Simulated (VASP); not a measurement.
Here is a VASP 6.6.1 calculation.

Contents of INCAR:

```
PREC = Accurate
ENCUT = 600
EDIFF = 1E-6
ISMEAR = 0
SIGMA = 0.018000000000000002
LREAL = False
LASPH = True
NELM = 120
ALGO = Normal
ISIF = 2
LWAVE = False
LCHARG = False
GGA = PE
NBANDS = 15
GGA_COMPAT = False
```

KPOINTS

```
regular mesh
0
Gamma
  9 9 9
```

File POSCAR:

```
YN
1.0
    0.0000000000      2.4385000000      2.4385000000
    2.4385000000      0.0000000000      2.4385000000
    2.4385000000      2.4385000000      0.0000000000
Y N
1 1
Direct
    0.0000000000      0.0000000000      0.0000000000
    0.5000000000      0.5000000000      0.5000000000
```

Potentials or basis: VASP PAW PBE potentials, release 64 (Y_sv, N).

The run is started by

```console
$ cat potpaw_PBE.64/Y_sv/POTCAR potpaw_PBE.64/N/POTCAR > POTCAR
$ mpirun -np 1 vasp_std > vasp.out
```

Q: Predict the band gap on the k mesh.

A: 0.23 eV, indirect (least direct gap 0.64 eV).

Q: What does it give for the pressure?

A: 2.7 GPa.

A k mesh can miss the band edges.

The PBE single point behind this (2 atoms in its input) needed 12 s on one MPI rank of Intel Xeon 6975P-C (Granite Rapids). The host was shared, so the time is rough.
